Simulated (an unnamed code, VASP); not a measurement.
## One calculation of Fe, two programs

```
CELL_PARAMETERS angstrom
0.00000 2.51451 2.51451
2.51451 0.00000 2.51451
2.51451 2.51451 0.00000
ATOMIC_POSITIONS crystal
Fe 0.12500 0.12500 0.12500
Fe 0.87500 0.87500 0.87500
```

Alike in both runs: task relaxation of cell and atoms; functional RPBE; k mesh 11 × 11 × 11; occupations fermi-dirac, width 0.1 eV; no spin polarisation.

|  | VASP | unnamed code |
| --- | --- | --- |
| version | VASP 6.6.1 | unnamed code |
| potentials or method | VASP PAW PBE potentials, release 64 (Fe_sv) | plane waves (420 eV) with PAW, scalar-relativistic |
| plane-wave cutoff (eV) | 690 | 420 |
| valence electrons in the cell | 32 | 32 |

```tsv
	VASP	unnamed code	unnamed code less VASP
relaxed volume (Å³/atom)	14.81	14.86	+0.047
relaxed length of the cell vector where the two differ most in proportion (Å)	3.473	3.477	+0.0037
```

VASP's potentials were made for PBE, not for RPBE.
